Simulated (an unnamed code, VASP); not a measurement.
## One calculation of Sr2Ga, two programs

```
CELL_PARAMETERS angstrom
4.22597 0.00000 0.00000
-2.11298 3.65979 0.00000
0.00000 0.00000 7.99732
ATOMIC_POSITIONS crystal
Sr 0.33333 0.66667 0.27171
Sr 0.66667 0.33333 0.72829
Ga 0.00000 0.00000 0.00000
```

Change from the starting cell: species swapped into the PtSe2 type (P-3m1, No. 164).

Alike in both runs: task relaxation of cell and atoms; functional PBE; k mesh 12 × 12 × 6; occupations gaussian, width 0.1 eV; no spin polarisation.

```csv
,VASP,unnamed code
version,VASP 6.6.1,unnamed code
potentials or method,"VASP PAW PBE potentials, release 64 (Sr_sv, Ga_d)","scalar-relativistic, plane waves, PAW"
plane-wave cutoff (eV),600,420
valence electrons in the cell,33,33
```

|  | VASP | unnamed code | unnamed code less VASP |
| --- | --- | --- | --- |
| gap on the k mesh at the Fermi level, each at its own relaxed structure (eV) | none | none | - |
| relaxed volume (Å³/atom) | 41.52 | 41.61 | +0.089 |
| relaxed length of the cell vector where the two differ most in proportion (Å) | 4.202 | 4.208 | +0.0051 |

A gap of «none» marks a metal or a gap that the smearing closes.

Run times:

- unnamed code: 78 s of wall time on 1 thread of an AMD EPYC 7B13 (Zen 3), started by `dft run input.yaml --threads 1 --pin off --max-ram 2560MiB --backend cpu --events-out ev --progress --plain --runs-dir out`.

Each run was timed once on a host shared with other jobs, which can slow it. The unnamed code's time covers its whole relaxation, of 7 steps. The unnamed code was a development build.
